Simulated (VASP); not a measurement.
Wanted: the native input for a VASP 6.6.1 run.

```yaml
Task: relaxation of cell and atoms
Functional: r2SCAN
Potentials_or_basis: VASP PAW PBE potentials, release 64 (Sr_sv, O)
Cutoff: 600 eV
k_mesh: 6 × 6 × 6
Occupations: gaussian, width 0.02 eV
Spin: no spin polarisation
Dipole_correction: no
Further_INCAR_settings: ALGO = Normal; EDIFF = 1e-06; IBRION = 2; EDIFFG = -0.01; NSW = 65; ISIF = 3
```

SrO:

```
CELL_PARAMETERS angstrom
3.64863 0.00000 0.00000
-1.82431 3.15980 0.00000
0.00000 0.00000 5.95812
ATOMIC_POSITIONS crystal
Sr 0.00000 0.00000 0.00000
Sr 0.00000 0.00000 0.50000
O 0.33333 0.66667 0.25000
O 0.66667 0.33333 0.75000
```

One way to write it, as run:

POSCAR

```
SrO
1.0
    3.6486256868      0.0000000000      0.0000000000
   -1.8243128434      3.1598025336      0.0000000000
    0.0000000000      0.0000000000      5.9581186232
Sr O
2 2
Direct
    0.0000000000      0.0000000000      0.0000000000
    0.0000000000      0.0000000000      0.5000000000
    0.3333333333      0.6666666667      0.2500000000
    0.6666666667      0.3333333333      0.7500000000
```

INCAR.step1

```
ALGO     = Normal         # electronic algorithm
EDIFF    = 1E-4           # SCF threshold, eV
ENCUT    = 600            # plane-wave cutoff, eV
GGA      = PE             # functional
ISMEAR   = 0              # smearing method
LASPH    = True           # aspherical terms in the spheres
LCHARG   = False          # write CHGCAR
LREAL    = False          # projectors in reciprocal space
LWAVE    = True           # write WAVECAR
NELM     = 100            # most SCF steps
PREC     = Accurate       # precision mode
SIGMA    = 0.02           # smearing width, eV
```

INCAR.step2

```
ALGO     = Normal         # electronic algorithm
EDIFF    = 1E-6           # SCF threshold, eV
EDIFFG   = -0.01          # ionic threshold
ENCUT    = 600            # plane-wave cutoff, eV
IBRION   = 2              # ionic algorithm
ISIF     = 3              # what is computed and relaxed
ISMEAR   = 0              # smearing method
ISTART   = 1            
LASPH    = True           # aspherical terms in the spheres
LCHARG   = False          # write CHGCAR
LMIXTAU  = True         
LREAL    = False          # projectors in reciprocal space
LWAVE    = False          # write WAVECAR
METAGGA  = R2SCAN         # meta-GGA
NELM     = 100            # most SCF steps
NSW      = 65             # ionic steps
PREC     = Accurate       # precision mode
SIGMA    = 0.02           # smearing width, eV
```

KPOINTS

```
k-points
0
Gamma
  6 6 6
```

Potentials or basis: VASP PAW PBE potentials, release 64 (Sr_sv, O).

The run is started by

```bash
$ cat potpaw_PBE.64/Sr_sv/POTCAR potpaw_PBE.64/O/POTCAR > POTCAR
$ cp INCAR.step1 INCAR
$ mpirun -np 1 vasp_std > vasp.out
$ cp INCAR.step2 INCAR
$ mpirun -np 1 vasp_std > vasp.out
```

It gave:

```
Relaxed volume                        : 17.29 Å³/atom
Relaxed cell                          : a = 3.569 Å, b = 3.569 Å, c = 6.268 Å, α = 90.00°, β = 90.00°, γ = 120.00°
Space group after relaxing (to 0.1 Å) : P6_3/mmc (No. 194)
Energy gained by relaxing             : 37.5 meV/atom
Ionic steps                           : 5
Pressure after relaxing               : 0.0 GPa
Band gap on the k mesh                : 3.93 eV
```

Caveat: the PAW data sets were made with another functional, which shifts forces and pressure a little.

Wall time 11 min on 1 thread of Intel(R) Xeon(R) 6975P-C (Granite Rapids), on a shared host, peak memory 0.24 GiB.
